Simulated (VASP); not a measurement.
# Ca2P (Amm2) in VASP: single point with PBE

Aim: the single point of Ca2P with PBE.

Everything below comes from runs of VASP 6.6.1. Logs are shortened: lines on timing, memory, paths and dates and some standing lists are left out, and cuts for length are marked.

### Step 1. The cell of the first run

Symmetry: Amm2, No. 38, orthorhombic system. The conventional cell has a = 3.991 Å, b = 12.955 Å, c = 6.952 Å, α = 90.00°, β = 90.00°, γ = 90.00°. Ca (site symmetry m) has 4 P at 2.86 to 2.99 Å and 8 Ca at 3.43 to 3.99 Å within 4.0 Å. Ca (site symmetry mm2) has 4 P at 2.91 Å and 4 Ca at 3.43 to 3.63 Å within 3.8 Å. Ca (site symmetry mm2) has 2 P at 3.07 Å and 8 Ca at 3.63 to 3.99 Å within 4.0 Å. P (site symmetry m) has 7 Ca at 2.86 to 3.07 Å within 3.8 Å.

### Step 2. Single point, PBE

INCAR reads:

```
SYSTEM = Ca2P
PREC     = Accurate       ! precision mode
ENCUT    = 520            ! plane-wave cutoff, eV
EDIFF    = 1E-7           ! SCF threshold, eV
ISMEAR   = 0              ! smearing method
SIGMA    = 0.01           ! smearing width, eV
LREAL    = .FALSE.        ! projectors in reciprocal space
LASPH    = .TRUE.         ! aspherical terms in the spheres
NELM     = 60             ! most SCF steps
ALGO     = Normal         ! electronic algorithm
ISIF     = 2              ! what is computed and relaxed
LWAVE    = .FALSE.        ! write WAVECAR
LCHARG   = .FALSE.        ! write CHGCAR
GGA      = PE             ! functional
NBANDS   = 34             ! bands
```

KPOINTS reads:

```
Automatic mesh
0
G
  10 6 6
  0 0 0
```

POSCAR reads:

```
Ca2P
1.0
    3.9906696136      0.0000000000      0.0000000000
    0.0000000000      6.4775180758      3.4757921502
    0.0000000000     -6.4775180758      3.4757921502
Ca P
4 2
Direct
    0.0000000000      0.4657124917      0.9659033244
    0.0000000000      0.5520284709      0.5520284709
    0.0000000000      0.9659033244      0.4657124917
    0.5000000000      0.1156371701      0.1156371701
    0.5000000000      0.2969915664      0.6045844894
    0.5000000000      0.6045844894      0.2969915664
```

Potentials or basis: VASP PAW PBE potentials, release 64 (Ca_sv, P).

On the command line:

```console
$ cat potpaw_PBE.64/Ca_sv/POTCAR potpaw_PBE.64/P/POTCAR > POTCAR
$ mpirun -np 1 vasp_std > vasp.out
```

OUTCAR:

```text
SYSTEM = Ca2P
   PREC = Accurate
   ENCUT = 520
   EDIFF = 1E-7
   ISMEAR = 0
   LREAL = .FALSE.
   LASPH = .TRUE.
   NELM = 60
   ISIF = 2
   GGA = PE

 ion  position               nearest neighbor table
   1  0.000  0.466  0.966-   6 2.86   6 2.86   5 2.99   5 2.99
   2  0.000  0.552  0.552-   5 2.91   6 2.91   5 2.91   6 2.91
   3  0.000  0.966  0.466-   5 2.86   5 2.86   6 2.99   6 2.99
   4  0.500  0.116  0.116-   5 3.07   6 3.07
   5  0.500  0.297  0.605-   3 2.86   3 2.86   2 2.91   2 2.91   1 2.99   1 2.99   4 3.07
   6  0.500  0.605  0.297-   1 2.86   1 2.86   2 2.91   2 2.91   3 2.99   3 2.99   4 3.07

  LATTYP: Found a base centered orthorhombic cell.
 ALAT       =     6.9515843004
 B/A-ratio  =     1.8636091561
 C/A-ratio  =     0.5740662044

  Lattice vectors:

 A1 = (   0.0000000000,   6.4775180758,   3.4757921502)
 A2 = (   0.0000000000,  -6.4775180758,   3.4757921502)
 A3 = (   3.9906696136,   0.0000000000,   0.0000000000)

Analysis of symmetry for initial positions (statically):
=====================================================================
 Subroutine PRICEL returns:
 Original cell was already a primitive cell.

 Routine SETGRP: Setting up the symmetry group for a
 base centered orthorhombic supercell.

 Subroutine GETGRP returns: Found  4 space group operations
 (whereof  4 operations were pure point group operations)
 out of a pool of  8 trial point group operations.

The static configuration has the point symmetry C_2v.

Analysis of symmetry for dynamics (positions and initial velocities):
=====================================================================
 Subroutine PRICEL returns:
 Original cell was already a primitive cell.

 Routine SETGRP: Setting up the symmetry group for a
 base centered orthorhombic supercell.

 Subroutine GETGRP returns: Found  4 space group operations
 (whereof  4 operations were pure point group operations)
 out of a pool of  8 trial point group operations.

The dynamic configuration has the point symmetry C_2v.

 Subroutine INISYM returns: Found  4 space group operations
 (whereof  4 operations are pure point group operations),
 and found     1 'primitive' translations

----------------------------------------------------------------------------------------

                                     Primitive cell

  volume of cell :     179.6959

  direct lattice vectors                    reciprocal lattice vectors
     3.990669614  0.000000000  0.000000000     0.250584513  0.000000000  0.000000000
     0.000000000  6.477518076  3.475792150     0.000000000  0.077190059  0.143852100
     0.000000000 -6.477518076  3.475792150     0.000000000 -0.077190059  0.143852100

  length of vectors
     3.990669614  7.351147631  7.351147631     0.250584513  0.163253581  0.163253581

  position of ions in fractional coordinates (direct lattice)
     0.000000000  0.465712492  0.965903324
     0.000000000  0.552028471  0.552028471
     0.000000000  0.965903324  0.465712492
     0.500000000  0.115637170  0.115637170
     0.500000000  0.296991566  0.604584489
     0.500000000  0.604584489  0.296991566

  ion indices of the primitive-cell ions
   primitive index   ion index
                 1           1
                 2           2
                 3           3
                 4           4
                 5           5
                 6           6

----------------------------------------------------------------------------------------

 KPOINTS: Automatic mesh

Automatic generation of k-mesh.
 Grid dimensions read from file:
 generate k-points for:   10    6    6

 Generating k-lattice:

  Cartesian coordinates                     Fractional coordinates (reciprocal lattice)
     0.025058451  0.000000000  0.000000000     0.100000000  0.000000000  0.000000000
     0.000000000  0.012865010  0.023975350     0.000000000  0.166666667 -0.000000000
     0.000000000 -0.012865010  0.023975350     0.000000000 -0.000000000  0.166666667

  Length of vectors
     0.025058451  0.027208930  0.027208930

  Shift w.r.t. Gamma in fractional coordinates (k-lattice)
     0.000000000  0.000000000  0.000000000

 Subroutine IBZKPT returns following result:
 ===========================================

 Found     78 irreducible k-points:

 Following reciprocal coordinates:
            Coordinates               Weight
  0.000000  0.000000  0.000000      1.000000
  0.100000  0.000000  0.000000      2.000000
  0.200000  0.000000  0.000000      2.000000
  0.300000  0.000000  0.000000      2.000000
  0.400000  0.000000  0.000000      2.000000
  0.500000  0.000000  0.000000      1.000000
[... 16 lines left out ...]
  0.400000  0.500000 -0.000000      4.000000
  0.500000  0.500000 -0.000000      2.000000
 [... further k-points ...]
   k-points           NKPTS =     78   k-points in BZ     NKDIM =     78   number of bands    NBANDS=     34
   number of dos      NEDOS =    301   number of ions     NIONS =      6
   total plane-waves  NPLWV =  94080
   dimension x,y,z NGX =    30 NGY =   56 NGZ =   56
   dimension x,y,z NGXF=    60 NGYF=  112 NGZF=  112
   ions per type =               4   2
   NGX,Y,Z   is equivalent  to a cutoff of  12.50, 12.66, 12.66 a.u.
   NGXF,Y,Z  is equivalent  to a cutoff of  25.00, 25.33, 25.33 a.u.
 SYSTEM =  Ca2P
   PREC   = accura    normal or accurate (medium, high low for compatibility)
   ISTART =      0    job   : 0-new  1-cont  2-samecut
   ICHARG =      2    charge: 1-file 2-atom 10-const
   ISPIN  =      1    spin polarized calculation?
   LNONCOLLINEAR =      F non collinear calculations
   LSORBIT =      F    spin-orbit coupling
   LASPH  =      T    aspherical Exc in radial PAW
   ENCUT  =  520.0 eV  38.22 Ry    6.18 a.u.   7.42 13.67 13.67*2*pi/ulx,y,z
   NELM   =     60;   NELMIN=  2; NELMDL= -5     # of ELM steps
   EDIFF  = 0.1E-06   stopping-criterion for ELM
   LREAL  =      F    real-space projection
   EDIFFG = 0.1E-05   stopping-criterion for IOM
   NSW    =      0    number of steps for IOM
   IBRION =     -1    ionic relax: 0-MD 1-quasi-New 2-CG
   NFREE  =      0    steps in history (QN), initial steepest desc. (CG)
   ISIF   =      2    stress and relaxation
   ISYM   =      2    0-nonsym 1-usesym 2-fastsym
   POTIM  = 0.5000    time-step for ionic-motion
   TEBEG  =    0.0;   TEEND  =   0.0 temperature during run
   PSTRESS=    0.0 pullay stress
   NELECT =      50.0000    total number of electrons
   NUPDOWN=      -1.0000    fix difference up-down
   EMIN   =  10.00;   EMAX   =-10.00  energy-range for DOS
   EFERMI =   0.00;   METHOD = LEGACY
   ISMEAR =     0;   SIGMA  =   0.01  broadening in eV -4-tet -1-fermi 0-gaus
   EFERMI_NEDOS =   21; number of points for ismear=-14 and -15
   IALGO  =     38    algorithm
   IMIX   =      4    mixing-type and parameters
     AMIX     =   0.40;   BMIX     =  1.00
     AMIX_MAG =   1.60;   BMIX_MAG =  1.00
  volume/ion in A,a.u.               =      29.95       202.11
  Fermi-wavevector in a.u.,A,eV,Ry     =   1.068773  2.019688 15.541602  1.142276
  Thomas-Fermi vector in A             =   2.204432
   LORBIT       =      0    0 simple, 1 ext, 2 COOP (PROOUT), +10 PAW based schemes
   GGA     = PE    functional components
   LHFCALC =     F    Hartree Fock is set to
   AEXX    =    0.0000 exact exchange contribution
   IVDW    =     0    specifies the selected vdW correction
   LEPSILON=     F    determine dielectric tensor
   LRPA    =     F    only Hartree local field effects (RPA)
 non-spin polarized calculation
 Gauss-broadening in eV      SIGMA  =   0.01
  energy-cutoff  :      520.00
  volume of cell :      179.70
 maximum number of plane-waves:      4867
 NGX is ok and might be reduce to    30
   NGX = 15   NGY = 27   NGZ = 27

 number of electron      49.9999999 magnetization

 Free energy of the ion-electron system (eV)
  ---------------------------------------------------
  ext. energy  EPLUGINS =         0.00000000
  ---------------------------------------------------
  free energy    TOTEN  =       -23.67045465 eV

  energy without entropy =      -23.67045465  energy(sigma->0) =      -23.67045465

 E-fermi :   3.2574     XC(G=0):  -8.4680

 val. band max:        3.2139082913   @ k =   0.5000   0.5000   0.5000
 cond. band min:       3.3010992254   @ k =   0.0000  -0.3333   0.3333
 fundamental gap:      0.0871909341
 Fermi energy:         3.2574180267

 k-point     1 :       0.0000    0.0000    0.0000
  band No.  band energies     occupation
      1     -38.9139      2.00000
      2     -37.9927      2.00000
      3     -37.9697      2.00000
      4     -37.8966      2.00000
      5     -19.9265      2.00000
      6     -19.8884      2.00000
[... 26 lines left out ...]
     33       5.6939      0.00000
     34       6.5725      0.00000

 k-point     2 :       0.1000    0.0000    0.0000
  band No.  band energies     occupation
      1     -38.9136      2.00000
      2     -37.9923      2.00000
      3     -37.9693      2.00000
      4     -37.8963      2.00000
      5     -19.9257      2.00000
      6     -19.8876      2.00000
[... 26 lines left out ...]
     33       5.7629      0.00000
     34       6.4353      0.00000

 k-point     3 :       0.2000    0.0000    0.0000
  band No.  band energies     occupation
      1     -38.9127      2.00000
      2     -37.9913      2.00000
      3     -37.9684      2.00000
      4     -37.8953      2.00000
      5     -19.9238      2.00000
      6     -19.8906      2.00000
[... 26 lines left out ...]
     33       5.9317      0.00000
     34       6.3219      0.00000
[... 704 lines left out ...]
 k-point    23 :       0.4000    0.5000   -0.0000
  band No.  band energies     occupation
      1     -38.9108      2.00000
      2     -37.9781      2.00000
      3     -37.9771      2.00000
      4     -37.8933      2.00000
      5     -19.9245      2.00000
      6     -19.9195      2.00000
[... 26 lines left out ...]
     33       6.1552      0.00000
     34       6.3108      0.00000

 k-point    24 :       0.5000    0.5000   -0.0000
  band No.  band energies     occupation
      1     -38.9104      2.00000
      2     -37.9777      2.00000
      3     -37.9767      2.00000
      4     -37.8929      2.00000
      5     -19.9303      2.00000
      6     -19.9189      2.00000
[... 26 lines left out ...]
     33       6.1885      0.00000
     34       6.3041      0.00000

 [... further k-points ...]

------------------------ aborting loop because EDIFF is reached ----------------------------------------

  FORCE on cell =-STRESS in cart. coord.  units (eV):
  Direction    XX          YY          ZZ          XY          YZ          ZX
  --------------------------------------------------------------------------------------
  -------------------------------------------------------------------------------------
  Total        0.1483575      0.1127830      0.0859250      0.0000000      0.0000000      0.0000000
  in kB        1.3227627      1.0055787      0.7661111      0.0000000      0.0000000      0.0000000
  external PRESSURE =       1.0314842 kB  Pullay stress =       0.0000000 kB

 VOLUME and BASIS-vectors are now :
 -----------------------------------------------------------------------------
  energy-cutoff  :      520.00
  volume of cell :      179.70
      direct lattice vectors                 reciprocal lattice vectors
     3.990669614  0.000000000  0.000000000     0.250584513  0.000000000  0.000000000
     0.000000000  6.477518076  3.475792150     0.000000000  0.077190059  0.143852100
     0.000000000 -6.477518076  3.475792150     0.000000000 -0.077190059  0.143852100

 POSITION                                       TOTAL-FORCE (eV/Angst)
 -----------------------------------------------------------------------------------
      0.00000     -3.24000      4.97600         0.000000      0.004080     -0.004923
      0.00000      0.00000      3.83747         0.000000     -0.000000      0.013649
      0.00000      3.24000      4.97600         0.000000     -0.004080     -0.004923
      1.99533      0.00000      0.80386         0.000000     -0.000000     -0.010488
      1.99533     -1.99244      3.13369         0.000000     -0.001006      0.003342
      1.99533      1.99244      3.13369         0.000000      0.001006      0.003342
 -----------------------------------------------------------------------------------
    total drift:                                0.000000      0.000000     -0.000031

  FREE ENERGIE OF THE ION-ELECTRON SYSTEM (eV)
  ---------------------------------------------------
  free  energy   TOTEN  =       -23.6704546495 eV

  energy  without entropy=      -23.6704546495  energy(sigma->0) =      -23.67045465
```

Run time: 8.8 min. Hardware: 1 thread of Intel Xeon Platinum 8259CL at 2.50GHz (Skylake/Cascade Lake), shared host; peak memory 0.54 GiB.

Results:

```
Free energy            : -23.6705 eV
Pressure               : 0.1 GPa
Largest force          : 0.014 eV/Å
Band gap on the k mesh : 0.09 eV (least direct gap 0.38 eV)
```

Forces in eV/Å, atoms in the order of the input:
```
Ca   0.000  0.004 -0.005
Ca   0.000  0.000  0.014
Ca   0.000 -0.004 -0.005
Ca   0.000  0.000 -0.010
P    0.000 -0.001  0.003
P    0.000  0.001  0.003
```

Levels at points of the mesh, in eV from the valence-band top:
```csv
k point,band 21,band 22,band 23,band 24,band 25,band 26,band 27,band 28,band 29,band 30
"(0.00, 0.00, 0.00)",-2.29,-1.77,-1.59,-1.47,-0.62,0.46,0.83,1.49,1.77,1.97
"(0.50, 0.00, 0.00)",-2.30,-1.97,-1.96,-1.81,-0.24,0.51,0.68,0.91,1.52,1.62
"(0.00, 0.50, 0.00)",-2.07,-1.41,-1.28,-1.04,-0.72,0.35,0.60,1.25,1.53,2.00
"(0.50, 0.50, 0.00)",-2.61,-2.26,-1.83,-1.44,-0.17,0.27,0.55,1.06,1.84,2.05
"(0.00, 0.50, 0.50)",-2.33,-1.46,-1.39,-0.92,-0.90,0.11,0.68,1.13,1.38,2.36
"(0.50, 0.50, 0.50)",-2.64,-2.03,-1.87,-1.51,0.00,0.38,0.40,0.52,1.42,2.34
```
